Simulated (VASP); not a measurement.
# NaH (Pm-3m) in VASP: notebook

Runs on NaH. Level: PBE. Tasks: elastic constants.

All numbers are computed with VASP 6.6.1; they aren't measurements. Logs are shortened: lines on timing, memory, paths and dates and some standing lists are left out, and cuts for length are marked.

**1. The cell of the first run**

The structure is cubic, space group Pm-3m (No. 221). The conventional cell has a = 2.969 Å, b = 2.969 Å, c = 2.969 Å, α = 90.00°, β = 90.00°, γ = 90.00°. Within 3.4 Å of Na (site symmetry m-3m) lie 8 H at 2.57 Å and 6 Na at 2.97 Å. H (site symmetry m-3m) has 8 Na at 2.57 Å and 6 H at 2.97 Å within 3.4 Å.

**2. Elastic constants, PBE**

Contents of INCAR:

```
PREC = Accurate ; ENCUT = 600
EDIFF = 1E-8 ; ISMEAR = 0
SIGMA = 0.01 ; LREAL = False
LASPH = True ; NELM = 80
ALGO = Normal ; ISIF = 3
LWAVE = False ; LCHARG = False
GGA = PE ; NBANDS = 11
IBRION = 6 ; NFREE = 2
POTIM = 0.015 ; NSW = 1
```

Contents of KPOINTS:

```
regular mesh
0
Gamma
  5 5 5
```

Contents of POSCAR:

```
NaH
1.0
    2.9688000000      0.0000000000      0.0000000000
    0.0000000000      2.9688000000      0.0000000000
    0.0000000000      0.0000000000      2.9688000000
Na H
1 1
Direct
    0.0000000000      0.0000000000      0.0000000000
    0.5000000000      0.5000000000      0.5000000000
```

Potentials or basis: VASP PAW PBE potentials, release 64 (Na_pv, H).

Started as:

```bash
$ cat potpaw_PBE.64/Na_pv/POTCAR potpaw_PBE.64/H/POTCAR > POTCAR
$ mpirun -np 1 vasp_std > vasp.out
```

OUTCAR:

```text
PREC = Accurate
   ENCUT = 600
   EDIFF = 1E-8
   ISMEAR = 0
   LREAL = False
   LASPH = True
   NELM = 80
   ISIF = 3
   GGA = PE
   IBRION = 6
   NFREE = 2
   POTIM = 0.015
   NSW = 1

 ion  position               nearest neighbor table
   1  0.000  0.000  0.000-
   2  0.500  0.500  0.500-

  LATTYP: Found a simple cubic cell.
 ALAT       =     2.9688000000

  Lattice vectors:

 A1 = (   2.9688000000,   0.0000000000,   0.0000000000)
 A2 = (   0.0000000000,   2.9688000000,   0.0000000000)
 A3 = (   0.0000000000,   0.0000000000,   2.9688000000)

Analysis of symmetry for initial positions (statically):
=====================================================================
 Subroutine PRICEL returns:
 Original cell was already a primitive cell.

 Routine SETGRP: Setting up the symmetry group for a
 simple cubic supercell.

 Subroutine GETGRP returns: Found 48 space group operations
 (whereof 48 operations were pure point group operations)
 out of a pool of 48 trial point group operations.

The static configuration has the point symmetry O_h .

Analysis of symmetry for dynamics (positions and initial velocities):
=====================================================================
 Subroutine PRICEL returns:
 Original cell was already a primitive cell.

 Routine SETGRP: Setting up the symmetry group for a
 simple cubic supercell.

 Subroutine GETGRP returns: Found 48 space group operations
 (whereof 48 operations were pure point group operations)
 out of a pool of 48 trial point group operations.

The dynamic configuration has the point symmetry O_h .

 Subroutine INISYM returns: Found 48 space group operations
 (whereof 48 operations are pure point group operations),
 and found     1 'primitive' translations

----------------------------------------------------------------------------------------

                                     Primitive cell

  volume of cell :      26.1663
[... 307 lines left out ...]

 Free energy of the ion-electron system (eV)
  ---------------------------------------------------
  ext. energy  EPLUGINS =         0.00000000
  ---------------------------------------------------
  free energy    TOTEN  =        -4.77994112 eV

  energy without entropy =       -4.77994112  energy(sigma->0) =       -4.77994112

 E-fermi :   0.6080     XC(G=0):  -8.1142

 val. band max:        0.5092643410   @ k =   0.4000   0.4000   0.4000
 cond. band min:       2.9602147202   @ k =   0.4000   0.0000   0.0000
 fundamental gap:      2.4509503791
 Fermi energy:         0.6079602093

 k-point     1 :       0.0000    0.0000    0.0000
  band No.  band energies     occupation
      1     -23.3162      2.00000
      2     -23.3162      2.00000
      3     -23.3162      2.00000
      4      -4.6318      2.00000
      5       9.7545      0.00000
      6      12.1336      0.00000
      7      12.1342      0.00000
      8      13.6262      0.00000
      9      13.6262      0.00000
     10      13.6285      0.00000
     11      26.7099      0.00000
[... 265 lines left out ...]
  FREE ENERGIE OF THE ION-ELECTRON SYSTEM (eV)
  ---------------------------------------------------
  free  energy   TOTEN  =        -4.7799411176 eV

  energy  without entropy=       -4.7799411176  energy(sigma->0) =       -4.77994112

 INTERNAL STRAIN TENSORS FROM STRAINED CELLS
 ============================================

 INTERNAL STRAIN TENSOR FOR ION    1 for displacements in x,y,z  (eV/Angst):
          X           Y           Z          XY          YZ          ZX
  --------------------------------------------------------------------------------
  x     0.00000     0.00000     0.00000     0.00000     0.00000     0.00000
  y     0.00000     0.00000     0.00000     0.00000     0.00000     0.00000
  z     0.00000     0.00000     0.00000     0.00000     0.00000     0.00000

 INTERNAL STRAIN TENSORS FROM DISPLACED ATOMS
 ============================================

 INTERNAL STRAIN TENSOR FOR ION    1 for displacements in x,y,z  (eV/Angst):
          X           Y           Z          XY          YZ          ZX
  --------------------------------------------------------------------------------
  x     0.00000     0.00000     0.00000     0.00000     0.00000     0.00000
  y     0.00000     0.00000     0.00000     0.00000     0.00000     0.00000
  z     0.00000     0.00000     0.00000     0.00000     0.00000     0.00000

 INTERNAL STRAIN TENSOR FOR ION    2 for displacements in x,y,z  (eV/Angst):
          X           Y           Z          XY          YZ          ZX
  --------------------------------------------------------------------------------
  x     0.00000     0.00000     0.00000     0.00000     0.00000     0.00000
  y     0.00000     0.00000     0.00000     0.00000     0.00000     0.00000
  z     0.00000     0.00000     0.00000     0.00000     0.00000     0.00000

 Eigenvectors and eigenvalues of the dynamical matrix
 ----------------------------------------------------

   1 f  =    9.931322 THz    62.400338 2PiTHz  331.273254 cm-1    41.072630 meV
             X         Y         Z           dx          dy          dz
      0.000000  0.000000  0.000000     0.202561    0.000000    0.000000
      1.484400  1.484400  1.484400    -0.979270    0.000000    0.000000
[... 21 lines left out ...]
   6 f/i=    0.016291 THz     0.102361 2PiTHz    0.543420 cm-1     0.067375 meV
             X         Y         Z           dx          dy          dz
      0.000000  0.000000  0.000000    -0.979270    0.000000    0.000000
      1.484400  1.484400  1.484400    -0.202561    0.000000    0.000000

--------------------------------------------------------------------------------------------------------

 ELASTIC MODULI CONTR FROM IONIC RELAXATION (kBar)
 Direction    XX          YY          ZZ          XY          YZ          ZX
 --------------------------------------------------------------------------------
 XX           0.0000      0.0000      0.0000      0.0000      0.0000      0.0000
 YY           0.0000      0.0000      0.0000      0.0000      0.0000      0.0000
 ZZ           0.0000      0.0000      0.0000      0.0000      0.0000      0.0000
 XY           0.0000      0.0000      0.0000      0.0000      0.0000      0.0000
 YZ           0.0000      0.0000      0.0000      0.0000      0.0000      0.0000
 ZX           0.0000      0.0000      0.0000      0.0000      0.0000      0.0000
 --------------------------------------------------------------------------------

 TOTAL ELASTIC MODULI (kBar)
 Direction    XX          YY          ZZ          XY          YZ          ZX
 --------------------------------------------------------------------------------
 XX         969.1963   -133.0511   -133.0511     -0.0000      0.0000      0.0000
 YY        -133.0511    969.1963   -133.0511      0.0000      0.0000      0.0000
 ZZ        -133.0511   -133.0511    969.1963     -0.0000     -0.0000     -0.0000
 XY          -0.0000      0.0000     -0.0000    -50.2464      0.0000      0.0000
 YZ           0.0000      0.0000     -0.0000      0.0000    -50.2464      0.0000
 ZX           0.0000      0.0000     -0.0000      0.0000      0.0000    -50.2464
 --------------------------------------------------------------------------------
```

OSZICAR:

```text
N       E                     dE             d eps       ncg     rms          rms(c)
DAV:   1     0.375455126337E+02    0.37546E+02   -0.47635E+03   220   0.879E+02
DAV:   2    -0.390759128627E+01   -0.41453E+02   -0.41064E+02   235   0.211E+02
DAV:   3    -0.522974210763E+01   -0.13222E+01   -0.13200E+01   263   0.345E+01
[... 169 lines left out ...]
DAV:   2    -0.478007982293E+01    0.15819E-03   -0.12202E-03   435   0.198E-01    0.725E-02
DAV:   3    -0.477993973671E+01    0.14009E-03   -0.20146E-04   450   0.593E-02    0.401E-03
DAV:   4    -0.477994060024E+01   -0.86353E-06   -0.17909E-06   443   0.108E-02    0.269E-03
DAV:   5    -0.477994112418E+01   -0.52394E-06   -0.60910E-07   426   0.425E-03    0.426E-04
DAV:   6    -0.477994111757E+01    0.66054E-08   -0.13926E-08   450   0.802E-04
  17 F= -.47799411E+01 E0= -.47799411E+01  d E =-.179277E-45
```

Wall time 26 s (1 thread of Intel Xeon 6975P-C (Granite Rapids), shared host); peak memory 0.15 GiB.

What came out:

| Property | Result |
| --- | --- |
| Elastic constants C11, C12, C44 | 97, -13, -5 GPa |
| Voigt bulk modulus | 23 GPa |
| Highest phonon frequency at Γ | 331 cm⁻¹ |

Phonon frequencies in cm⁻¹ (negative: imaginary):
```tsv
q point	frequencies
(0.000, 0.000, 0.000)	-1 -1 -1 331 331 331
```

Elastic tensor in Voigt notation (GPa, in the Cartesian axes of the cell as first typed):
```
 97 -13 -13   0   0   0
-13  97 -13   0   0   0
-13 -13  97   0   0   0
  0   0   0  -5   0   0
  0   0   0   0  -5   0
  0   0   0   0   0  -5
```

Clamped-ion elastic tensor (GPa):
```
 97 -13 -13   0   0   0
-13  97 -13   0   0   0
-13 -13  97   0   0   0
  0   0   0  -5   0   0
  0   0   0   0  -5   0
  0   0   0   0   0  -5
```

On the elastic constants: the cell is under a tension of 0.15 GPa (a pressure of −0.15 GPa), the mean of the first three numbers on the first "in kB" line of OUTCAR. That line isn't among those quoted here. VASP's IBRION = 6 tables leave the pressure out of the nine constants of the upper-left block (C11, C12, …, C33). This is a convention, and it matters only for a stressed cell: the moduli and the test of stability need the slopes of stress against strain, which include it. So 0.15 GPa was taken from those nine, and the others, such as C44, are unchanged. The table in the OUTCAR excerpt is as VASP printed it.

Caveat: the k points lie up to 0.42 Å⁻¹ apart; the elastic tensor has a negative eigenvalue, so either the cell is unstable as it stands or the mesh is too thin.

**3. Elastic constants, PBE**

Contents of INCAR:

```
PREC = Accurate
ENCUT = 600
EDIFF = 1E-8
ISMEAR = 0
SIGMA = 0.01
LREAL = F
LASPH = T
NELM = 60
ALGO = Normal
ISIF = 3
LWAVE = F
LCHARG = F
GGA = PE
IBRION = 6
NFREE = 2
POTIM = 0.015
NSW = 1
```

Contents of KPOINTS:

```
regular mesh
0
Gamma
  10 10 10
```

POSCAR is that of step 2.

Potentials or basis: VASP PAW PBE potentials, release 64 (Na_pv, H).

Started as:

```bash
$ cat potpaw_PBE.64/Na_pv/POTCAR potpaw_PBE.64/H/POTCAR > POTCAR
$ mpirun -np 1 vasp_std > vasp.out
```

OUTCAR:

```text
PREC = Accurate
   ENCUT = 600
   EDIFF = 1E-8
   ISMEAR = 0
   LREAL = F
   LASPH = T
   NELM = 60
   ISIF = 3
   GGA = PE
   IBRION = 6
   NFREE = 2
   POTIM = 0.015
   NSW = 1

 ion  position               nearest neighbor table
   1  0.000  0.000  0.000-
   2  0.500  0.500  0.500-

  LATTYP: Found a simple cubic cell.
 ALAT       =     2.9688000000

  Lattice vectors:

 A1 = (   2.9688000000,   0.0000000000,   0.0000000000)
 A2 = (   0.0000000000,   2.9688000000,   0.0000000000)
 A3 = (   0.0000000000,   0.0000000000,   2.9688000000)

Analysis of symmetry for initial positions (statically):
=====================================================================
 Subroutine PRICEL returns:
 Original cell was already a primitive cell.

 Routine SETGRP: Setting up the symmetry group for a
 simple cubic supercell.

 Subroutine GETGRP returns: Found 48 space group operations
 (whereof 48 operations were pure point group operations)
 out of a pool of 48 trial point group operations.

The static configuration has the point symmetry O_h .

Analysis of symmetry for dynamics (positions and initial velocities):
=====================================================================
 Subroutine PRICEL returns:
[... 630 lines left out ...]
  Total       -0.0176029     -0.0177377     -0.0177377      0.0000000      0.0000000     -0.0000000
  in kB       -1.0778360     -1.0860904     -1.0860904      0.0000000      0.0000000     -0.0000000
  external PRESSURE =      -1.0833389 kB  Pullay stress =       0.0000000 kB
[... 17 lines left out ...]
  FREE ENERGIE OF THE ION-ELECTRON SYSTEM (eV)
  ---------------------------------------------------
  free  energy   TOTEN  =        -4.7728937945 eV

  energy  without entropy=       -4.7728937945  energy(sigma->0) =       -4.77289379

 INTERNAL STRAIN TENSORS FROM STRAINED CELLS
 ============================================

 INTERNAL STRAIN TENSOR FOR ION    1 for displacements in x,y,z  (eV/Angst):
          X           Y           Z          XY          YZ          ZX
  --------------------------------------------------------------------------------
  x     0.00000     0.00000     0.00000     0.00000     0.00000    -0.00000
  y     0.00000     0.00000     0.00000     0.00000     0.00000     0.00000
  z     0.00000     0.00000     0.00000     0.00000     0.00000     0.00000

 INTERNAL STRAIN TENSORS FROM DISPLACED ATOMS
 ============================================

 INTERNAL STRAIN TENSOR FOR ION    1 for displacements in x,y,z  (eV/Angst):
          X           Y           Z          XY          YZ          ZX
  --------------------------------------------------------------------------------
  x     0.00000     0.00000     0.00000     0.00000     0.00000     0.00000
  y     0.00000     0.00000     0.00000     0.00000     0.00000     0.00000
  z     0.00000     0.00000     0.00000     0.00000     0.00000     0.00000

 INTERNAL STRAIN TENSOR FOR ION    2 for displacements in x,y,z  (eV/Angst):
          X           Y           Z          XY          YZ          ZX
  --------------------------------------------------------------------------------
  x     0.00000     0.00000     0.00000     0.00000     0.00000     0.00000
  y     0.00000     0.00000     0.00000     0.00000     0.00000     0.00000
  z     0.00000     0.00000     0.00000     0.00000     0.00000     0.00000

 Eigenvectors and eigenvalues of the dynamical matrix
 ----------------------------------------------------

   1 f  =    9.837441 THz    61.810462 2PiTHz  328.141694 cm-1    40.684367 meV
             X         Y         Z           dx          dy          dz
      0.000000  0.000000  0.000000     0.143288   -0.143288   -0.000000
      1.484400  1.484400  1.484400    -0.692437    0.692437   -0.000000
[... 21 lines left out ...]
   6 f/i=    0.015334 THz     0.096347 2PiTHz    0.511492 cm-1     0.063417 meV
             X         Y         Z           dx          dy          dz
      0.000000  0.000000  0.000000    -0.125696   -0.969719    0.052746
      1.484400  1.484400  1.484400    -0.026011   -0.200668    0.010915

--------------------------------------------------------------------------------------------------------

 ELASTIC MODULI CONTR FROM IONIC RELAXATION (kBar)
 Direction    XX          YY          ZZ          XY          YZ          ZX
 --------------------------------------------------------------------------------
 XX           0.0000      0.0000      0.0000      0.0000      0.0000      0.0000
 YY           0.0000      0.0000      0.0000      0.0000      0.0000      0.0000
 ZZ           0.0000      0.0000      0.0000      0.0000      0.0000      0.0000
 XY           0.0000      0.0000      0.0000      0.0000      0.0000      0.0000
 YZ           0.0000      0.0000      0.0000      0.0000      0.0000      0.0000
 ZX           0.0000      0.0000      0.0000      0.0000      0.0000      0.0000
 --------------------------------------------------------------------------------

 TOTAL ELASTIC MODULI (kBar)
 Direction    XX          YY          ZZ          XY          YZ          ZX
 --------------------------------------------------------------------------------
 XX         977.8842   -134.5937   -134.5937      0.0000      0.0000     -0.0000
 YY        -134.5937    977.8842   -134.5937      0.0000     -0.0000     -0.0000
 ZZ        -134.5937   -134.5937    977.8842      0.0000      0.0000      0.0000
 XY           0.0000      0.0000      0.0000    -57.5207      0.0000      0.0000
 YZ           0.0000     -0.0000      0.0000      0.0000    -57.5207      0.0000
 ZX          -0.0000     -0.0000      0.0000      0.0000      0.0000    -57.5207
 --------------------------------------------------------------------------------
```

OSZICAR:

```text
N       E                     dE             d eps       ncg     rms          rms(c)
DAV:   1     0.185117268296E+02    0.18512E+02   -0.53518E+03   896   0.119E+03
DAV:   2    -0.481926233278E+01   -0.23331E+02   -0.22772E+02  1024   0.136E+02
DAV:   3    -0.523361846969E+01   -0.41436E+00   -0.41436E+00  1128   0.248E+01
[... 170 lines left out ...]
DAV:   2    -0.477303279671E+01    0.15410E-03   -0.13863E-03  2120   0.285E-01    0.727E-02
DAV:   3    -0.477289244016E+01    0.14036E-03   -0.22630E-04  2224   0.805E-02    0.419E-03
DAV:   4    -0.477289327546E+01   -0.83530E-06   -0.19368E-06  2184   0.141E-02    0.272E-03
DAV:   5    -0.477289380113E+01   -0.52567E-06   -0.68826E-07  2336   0.591E-03    0.427E-04
DAV:   6    -0.477289379446E+01    0.66677E-08   -0.14310E-08  2080   0.105E-03
  17 F= -.47728938E+01 E0= -.47728938E+01  d E =-.246987E-12
```

Wall time 1.7 min (1 thread of Intel Xeon 6975P-C (Granite Rapids), shared host); peak memory 0.27 GiB.

What came out:

| Item | Value |
| --- | --- |
| Elastic constants C11, C12, C44 | 98, -14, -6 GPa |
| Voigt bulk modulus | 24 GPa |
| Highest phonon frequency at Γ | 328 cm⁻¹ |

Phonon frequencies in cm⁻¹ (negative: imaginary):
| q point | frequencies |
| --- | --- |
| (0.000, 0.000, 0.000) | -1 -1 -1 328 328 328 |

Elastic tensor in Voigt notation (GPa, in the Cartesian axes of the cell as first typed):
```
 98 -14 -14   0   0   0
-14  98 -14   0   0   0
-14 -14  98   0   0   0
  0   0   0  -6   0   0
  0   0   0   0  -6   0
  0   0   0   0   0  -6
```

Clamped-ion elastic tensor (GPa):
```
 98 -14 -14   0   0   0
-14  98 -14   0   0   0
-14 -14  98   0   0   0
  0   0   0  -6   0   0
  0   0   0   0  -6   0
  0   0   0   0   0  -6
```

On the elastic constants: here the cell is under a tension of 0.11 GPa (a pressure of −0.11 GPa), so 0.11 GPa was taken from the nine constants of the upper-left block (C11, C12, …, C33). The stress quoted in this step is from later in the run. The table in the OUTCAR excerpt is as VASP printed it.

Caveat: the elastic tensor has a negative eigenvalue, so either the cell is unstable as it stands or the mesh is too thin.
